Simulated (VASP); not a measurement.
# Nb (Im-3m) in VASP: a series of runs, part 2 of 2

VASP 6.6.1. The steps go on from the part before.

## Step 3: Relaxation of cell and atoms, LDA

INCAR reads:

```
PREC = Accurate
ENCUT = 500
EDIFF = 1E-7
ISMEAR = -1
SIGMA = 0.1
LREAL = F
LASPH = T
NELM = 120
ALGO = Normal
ISIF = 3
LWAVE = F
LCHARG = F
IBRION = 2
NSW = 80
EDIFFG = -0.01
GGA_COMPAT = F
NELMIN = 4
```

KPOINTS reads:

```
regular mesh
0
Gamma
  13 13 13
```

POSCAR reads:

```
Nb
1.0
   -1.6502000000      1.6502000000      1.6502000000
    1.6502000000     -1.6502000000      1.6502000000
    1.6502000000      1.6502000000     -1.6502000000
Nb
1
Direct
    0.0000000000      0.0000000000      0.0000000000
```

Potentials or basis: VASP PAW LDA potentials, release 64 (Nb_sv).

The run is started by

```sh
$ cat potpaw_LDA.64/Nb_sv/POTCAR > POTCAR
$ mpirun -np 1 vasp_std > vasp.out
```

Run time: 30 s. Hardware: 1 thread of Intel Xeon (Emerald Rapids), shared host; peak memory 0.15 GiB.

The run converged. Its results:

| Item | Value |
| --- | --- |
| Free energy | -11.2860 eV |
| Relaxed volume | 17.09 Å³/atom |
| Relaxed cell | a = 2.811 Å, b = 2.811 Å, c = 2.811 Å, α = 109.47°, β = 109.47°, γ = 109.47° |
| Space group after relaxing (to 0.1 Å) | Im-3m (No. 229) |
| Energy gained by relaxing | 25.2 meV/atom |
| Ionic steps | 4 |
| Pressure after relaxing | 0.0 GPa |
| Band gap on the k mesh | zero (an odd number of electrons rules out a gap without spin polarisation) |

Step by step:
```csv
step,energy change (eV),largest force (eV/Å),pressure (GPa),volume (Å³)
1,0.0000,0.0000,-8.81,17.98
2,0.0757,0.0000,22.28,15.52
3,-0.0252,0.0000,-0.32,17.12
4,-0.0252,0.0000,-0.02,17.09
```

Final structure:
```yaml
crystal:
  lattice:
    - [-1.62278, 1.62278, 1.62278]
    - [1.62278, -1.62278, 1.62278]
    - [1.62278, 1.62278, -1.62278]
  atoms:
    - { symbol: Nb, position: [0.00000, 0.00000, 0.00000] }
```

Levels at points of the mesh, in eV from the Fermi level:
```csv
k point,band 3,band 4,band 5,band 6,band 7,band 8,band 9,band 10
"(0.00, 0.00, 0.00)",-29.36,-29.36,-6.04,0.29,0.29,0.29,3.37,3.37
```

LDA usually gives volumes a few per cent too small. Zero-point motion and thermal expansion aren't in these numbers.

## Step 4: Single point, LDA

This run uses another cell than the first one, of 17.10 Å³/atom.

INCAR reads:

```
SYSTEM = Nb
PREC = Accurate
ENCUT = 500
EDIFF = 1E-6
ISMEAR = -1
SIGMA = 0.1
LREAL = .False.
LASPH = .True.
NELM = 120
ALGO = Normal
ISIF = 2
LWAVE = .False.
LCHARG = .False.
GGA = CA
NBANDS = 12
GGA_COMPAT = .False.
```

KPOINTS reads:

```
Automatic mesh
0
Gamma
  13 13 13
  0 0 0
```

POSCAR reads:

```
Nb
1.0
   -1.6231103134      1.6231103134      1.6231103134
    1.6231103134     -1.6231103134      1.6231103134
    1.6231103134      1.6231103134     -1.6231103134
Nb
1
Direct
    0.0000000000      0.0000000000      0.0000000000
```

Potentials or basis: VASP PAW LDA potentials, release 64 (Nb_sv).

The run is started by

```sh
$ cat potpaw_LDA.64/Nb_sv/POTCAR > POTCAR
$ mpirun -np 1 vasp_std > vasp.out
```

OUTCAR:

```text
SYSTEM = Nb
   PREC = Accurate
   ENCUT = 500
   EDIFF = 1E-6
   ISMEAR = -1
   LREAL = .False.
   LASPH = .True.
   NELM = 120
   ISIF = 2
   GGA = CA

 ion  position               nearest neighbor table
   1  0.000  0.000  0.000-

  LATTYP: Found a body centered cubic cell.
 ALAT       =     3.2462206268

  Lattice vectors:

 A1 = (  -1.6231103134,   1.6231103134,   1.6231103134)
 A2 = (   1.6231103134,  -1.6231103134,   1.6231103134)
[... 539 lines left out ...]
     12      27.1683      0.00000

 [... further k-points ...]

------------------------ aborting loop because EDIFF is reached ----------------------------------------

  FORCE on cell =-STRESS in cart. coord.  units (eV):
  Direction    XX          YY          ZZ          XY          YZ          ZX
  --------------------------------------------------------------------------------------
  -------------------------------------------------------------------------------------
  Total       -0.0231783     -0.0231783     -0.0231783      0.0000000      0.0000000      0.0000000
  in kB       -2.1711395     -2.1711395     -2.1711395      0.0000000      0.0000000      0.0000000
  external PRESSURE =      -2.1711395 kB  Pullay stress =       0.0000000 kB

 VOLUME and BASIS-vectors are now :
 -----------------------------------------------------------------------------
  energy-cutoff  :      500.00
  volume of cell :       17.10
      direct lattice vectors                 reciprocal lattice vectors
    -1.623110313  1.623110313  1.623110313     0.000000000  0.308050535  0.308050535
     1.623110313 -1.623110313  1.623110313     0.308050535  0.000000000  0.308050535
     1.623110313  1.623110313 -1.623110313     0.308050535  0.308050535  0.000000000

 POSITION                                       TOTAL-FORCE (eV/Angst)
 -----------------------------------------------------------------------------------
      0.00000      0.00000      0.00000         0.000000      0.000000      0.000000
 -----------------------------------------------------------------------------------
    total drift:                                0.000000      0.000000     -0.000000

  FREE ENERGIE OF THE ION-ELECTRON SYSTEM (eV)
  ---------------------------------------------------
  free  energy   TOTEN  =       -11.2850277939 eV

  energy  without entropy=      -11.2445665379  energy(sigma->0) =      -11.26479717
```

OSZICAR:

```text
N       E                     dE             d eps       ncg     rms          rms(c)
DAV:   1     0.120173160046E+03    0.12017E+03   -0.71012E+03  2032   0.106E+03
DAV:   2    -0.626545263876E+01   -0.12644E+03   -0.12174E+03  2168   0.404E+02
DAV:   3    -0.114258809978E+02   -0.51604E+01   -0.48900E+01  3040   0.714E+01
DAV:   4    -0.116881266725E+02   -0.26225E+00   -0.26074E+00  2920   0.140E+01
DAV:   5    -0.116972809748E+02   -0.91543E-02   -0.91493E-02  2940   0.233E+00    0.768E+00
DAV:   6    -0.113269067522E+02    0.37037E+00   -0.55443E-01  3304   0.974E+00    0.274E+00
DAV:   7    -0.112816806881E+02    0.45226E-01   -0.16070E-01  3344   0.509E+00    0.860E-01
DAV:   8    -0.112849769499E+02   -0.32963E-02   -0.11158E-02  2452   0.134E+00    0.331E-02
DAV:   9    -0.112850236762E+02   -0.46726E-04   -0.77752E-04  3328   0.281E-01    0.354E-02
DAV:  10    -0.112850304656E+02   -0.67894E-05   -0.13685E-05  2468   0.390E-02    0.205E-02
DAV:  11    -0.112850278360E+02    0.26296E-05   -0.73290E-06  2604   0.477E-02    0.344E-03
DAV:  12    -0.112850277939E+02    0.42086E-07   -0.14643E-07  1468   0.488E-03
   1 F= -.11285028E+02 E0= -.11264797E+02  d E =-.404613E-01
```

stdout:

```text
POSCAR found type information on POSCAR Nb
 POSCAR found :  1 types and       1 ions
 scaLAPACK will be used
 LDA part: xc-table for (Slater(with rela. corr.)+CA(PZ))
 , standard interpolation
 POSCAR, INCAR and KPOINTS ok, starting setup
 FFT: planning ... GRIDC
 FFT: planning ... GRID_SOFT
 FFT: planning ... GRID
 WAVECAR not read
 entering main loop
```

Wall time 10 s (1 thread of Intel Xeon (Emerald Rapids), shared host); peak memory 0.14 GiB.

What came out:

```yaml
Free_energy: -11.2850 eV
Pressure: -0.2 GPa
Band_gap_on_the_k_mesh: zero (an odd number of electrons rules out a gap without spin polarisation)
```
